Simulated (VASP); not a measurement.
Set up this calculation in VASP 6.6.1, as the native input.

```yaml
Task: single point
Functional: PBE
Potentials_or_basis: VASP PAW PBE potentials, release 64 (Mg_sv, Tl_d, Ga_d, C, N)
Cutoff: 840 eV
k_mesh: 4 × 4 × 4
Occupations: gaussian, width 0.1 eV
Spin: no spin polarisation
Dipole_correction: no
Further_INCAR_settings: LREAL = Auto; ALGO = Normal; EDIFF = 1e-06; NBANDS = 66
```

The structure of MgTl2GaC6N6 lies in POSCAR:

```
MgTl2GaC6N6
1.0
    0.0000000000      5.4947041631      5.4947041631
    5.4947041631      0.0000000000      5.4947041631
    5.4947041631      5.4947041631      0.0000000000
Mg Tl Ga C N
1 2 1 6 6
Direct
    0.0000000000      0.0000000000      0.0000000000
    0.2500000000      0.2500000000      0.2500000000
    0.7500000000      0.7500000000      0.7500000000
    0.5000000000      0.5000000000      0.5000000000
    0.7918394511      0.2081605489      0.2081605489
    0.2081605489      0.7918394511      0.2081605489
    0.2081605489      0.2081605489      0.7918394511
    0.2081605489      0.7918394511      0.7918394511
    0.7918394511      0.2081605489      0.7918394511
    0.7918394511      0.7918394511      0.2081605489
    0.6852902579      0.3147097421      0.3147097421
    0.3147097421      0.6852902579      0.3147097421
    0.3147097421      0.3147097421      0.6852902579
    0.3147097421      0.6852902579      0.6852902579
    0.6852902579      0.3147097421      0.6852902579
    0.6852902579      0.6852902579      0.3147097421
```

These files were run (other wordings do the same):

INCAR

```
SYSTEM = MgTl2GaC6N6
PREC = Accurate ; ENCUT = 840
EDIFF = 1E-6 ; ISMEAR = 0
SIGMA = 0.1 ; LREAL = Auto
LASPH = .TRUE. ; NELM = 120
ALGO = Normal ; ISIF = 2
LWAVE = .FALSE. ; LCHARG = .TRUE.
GGA = PE ; LELF = .TRUE.
LVHAR = .TRUE. ; NBANDS = 66
GGA_COMPAT = .FALSE.
```

KPOINTS

```
Automatic mesh
0
G
  4 4 4
  0 0 0
```

Potentials or basis: VASP PAW PBE potentials, release 64 (Mg_sv, Tl_d, Ga_d, C, N).

Run with:

```bash
$ cat potpaw_PBE.64/Mg_sv/POTCAR potpaw_PBE.64/Tl_d/POTCAR potpaw_PBE.64/Ga_d/POTCAR potpaw_PBE.64/C/POTCAR potpaw_PBE.64/N/POTCAR > POTCAR
$ mpirun -np 1 vasp_std > vasp.out
```

It gave:

| Item | Value |
| --- | --- |
| Pressure | 0.6 GPa |
| Largest force | 0.357 eV/Å |
| Band gap on the k mesh | zero (an odd number of electrons rules out a gap without spin polarisation) |

Caveat: spin-orbit coupling is left out, which moves the levels of the heavy elements; an odd number of electrons without spin polarisation forces a metal; a magnetic or distorted state may lie lower.

Run time: 9.5 min on 1 thread of Intel(R) Xeon(R) 6975P-C (Granite Rapids) (shared host), peak memory 1.1 GiB.
